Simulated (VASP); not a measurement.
A run of VASP 6.6.1 is set up as follows.

The input POSCAR:

```
SiC
1.0
    3.0543953478      0.0000000000      0.0000000000
   -1.5271976739      2.6451839644      0.0000000000
    0.0000000000      0.0000000000      5.0108895321
Si C
2 2
Direct
    0.3333333333      0.6666666667      0.0045516919
    0.6666666667      0.3333333333      0.5045516919
    0.3333333333      0.6666666667      0.3804483081
    0.6666666667      0.3333333333      0.8804483081
```

Contents of INCAR.step1:

```
PREC = Accurate ; ENCUT = 660
ISMEAR = 0 ; SIGMA = 0.01
LREAL = F ; LASPH = T
NELM = 120 ; NBANDS = 16
GGA = PE ; ALGO = Normal
EDIFF = 1E-5 ; LWAVE = T
LCHARG = F ; GGA_COMPAT = F
```

File INCAR.step2:

```
PREC = Accurate ; ENCUT = 660
EDIFF = 1E-6 ; ISMEAR = 0
SIGMA = 0.01 ; LREAL = F
LASPH = T ; NELM = 120
ALGO = Normal ; ISIF = 2
LWAVE = F ; LCHARG = F
METAGGA = R2SCAN ; LMIXTAU = T
NBANDS = 16 ; ISTART = 1
GGA_COMPAT = F
```

The input KPOINTS:

```
Automatic mesh
0
Gamma
  6 6 4
```

Potentials or basis: VASP PAW PBE potentials, release 64 (Si, C).

The run is started by

```sh
$ cat potpaw_PBE.64/Si/POTCAR potpaw_PBE.64/C/POTCAR > POTCAR
$ cp INCAR.step1 INCAR
$ mpirun -np 1 vasp_std > vasp.out
$ cp INCAR.step2 INCAR
$ mpirun -np 1 vasp_std > vasp.out
```

(1) What does it give for the band gap on the k mesh?

(2) Predict the pressure.

Results:

(1) 2.63 eV (least direct gap 4.53 eV).

(2) 4.6 GPa.

Caveat: the cell stands under pressure; the PAW data sets were made with another functional, which shifts forces and pressure a little.

Time and hardware: the r2SCAN single point behind this (4 atoms in its input) took 80 s (wall time) on one MPI rank of Intel Xeon (Emerald Rapids). The host was shared with other jobs, which can slow a run.
